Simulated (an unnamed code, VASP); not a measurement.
# Sc3VH: VASP beside the unnamed code

Contents of INCAR:

```
ALGO     = Normal         # electronic algorithm
EDIFF    = 1E-7           # SCF threshold, eV
EDIFFG   = -0.04          # ionic threshold
ENCUT    = 600            # plane-wave cutoff, eV
GGA      = PE             # functional
IBRION   = 2              # ionic algorithm
ISIF     = 3              # what is computed and relaxed
ISMEAR   = 0              # smearing method
ISPIN    = 2              # spin polarisation
LASPH    = True           # aspherical terms in the spheres
LCHARG   = False          # write CHGCAR
LMAXMIX  = 4              # l up to which the mixer works
LORBIT   = 11             # projections on sites
LREAL    = False          # projectors in reciprocal space
LWAVE    = False          # write WAVECAR
MAGMOM   = 0 0 0 2 0      # initial moments
NELM     = 150            # most SCF steps
NSW      = 90             # ionic steps
PREC     = Accurate       # precision mode
SIGMA    = 0.1            # smearing width, eV
```

KPOINTS

```
k-points
0
Gamma
  4 4 4
```

File POSCAR:

```
Sc3VH
1.0
    4.3730974700      0.0000000000      0.0000000000
    0.0000000000      4.3730974700      0.0000000000
    0.0000000000      0.0000000000      4.3730974700
Sc V H
3 1 1
Direct
    0.0000000000      0.5000000000      0.5000000000
    0.5000000000      0.0000000000      0.5000000000
    0.5000000000      0.5000000000      0.0000000000
    0.5000000000      0.5000000000      0.5000000000
    0.0000000000      0.0000000000      0.0000000000
```

Input for the unnamed code:

```yaml
crystal:
  lattice:
    - [4.37309747, 0.0, 0.0]
    - [0.0, 4.37309747, 0.0]
    - [0.0, 0.0, 4.37309747]
  atoms:
    - { symbol: Sc, position: [0.0, 0.5, 0.5] }
    - { symbol: Sc, position: [0.5, 0.0, 0.5] }
    - { symbol: Sc, position: [0.5, 0.5, 0.0] }
    - { symbol: V, position: [0.5, 0.5, 0.5], spin: 2.0 }
    - { symbol: H, position: [0.0, 0.0, 0.0] }
basis:
  ecutwfc: 420
kpoints:
  mp_grid: { grid: [4, 4, 4] }
hamiltonian:
  xc: pbe
scf:
  occupations: { method: gaussian, width: 0.1 }
  lower_state_search: "off"
output:
  forces: true
  stress: true
  eigenvalues: true
  populations: true
magnetization:
  spin_polarized: true
relax:
  adjacent_minimum: "off"
  f_tol: 0.04
  max_steps: 70
  cell: { stress_tol: 0.4 }
```

Change from the starting cell: species swapped into the CsPbBr3 type (Pm-3m, No. 221).

Alike in both runs: task relaxation of cell and atoms; functional PBE; k mesh 4 × 4 × 4; occupations gaussian, width 0.1 eV; collinear spin.

|  | VASP | unnamed code |
| --- | --- | --- |
| version | VASP 6.6.1 | unnamed code |
| potentials or method | VASP PAW PBE potentials, release 64 (Sc_sv, V_sv, H) | scalar-relativistic, plane waves, PAW |
| plane-wave cutoff (eV) | 600 | 420 |
| valence electrons in the cell | 47 | 47 |

|  | VASP | unnamed code | unnamed code less VASP |
| --- | --- | --- | --- |
| gap on the k mesh at the Fermi level, each at its own relaxed structure (eV) | none | none | - |
| net moment per atom (μB) | 0.00 | 0.18 | +0.184 |
| size of the moment on the site where the two differ most (μB) | 0.00 | 0.40 | +0.402 |
| relaxed volume (Å³/atom) | 24.02 | 23.93 | -0.095 |
| relaxed length of the cell vector where the two differ most in proportion (Å) | 4.934 | 4.927 | -0.0065 |

The net moments are unlike, so the other rows may belong to different states. Site moments also hang on the region over which each program counts them. A gap of «none» marks a metal or a gap that the smearing closes. The unnamed code's warnings: seeded moment not kept.

Noted on VASP's run: the volume moved by over 15 %.

How long it took:

|  | VASP | unnamed code |
| --- | --- | --- |
| wall time | not given | 32 s |
| run on | 1 core | 1 thread |
| processor | Intel Xeon Platinum 8375C (Ice Lake) | Intel Xeon 6975P-C (Granite Rapids) |
| launch command | `mpirun -np 1 vasp_std > vasp.out` | `dft run input.yaml --threads 1 --pin off --max-ram 2048MiB --backend cpu --events-out ev --progress --plain --runs-dir out` |

Each run was timed once on a host shared with other jobs, which can slow it. The unnamed code's time covers its whole relaxation, of 8 steps. The unnamed code was a development build. These times show the scale of the cost.
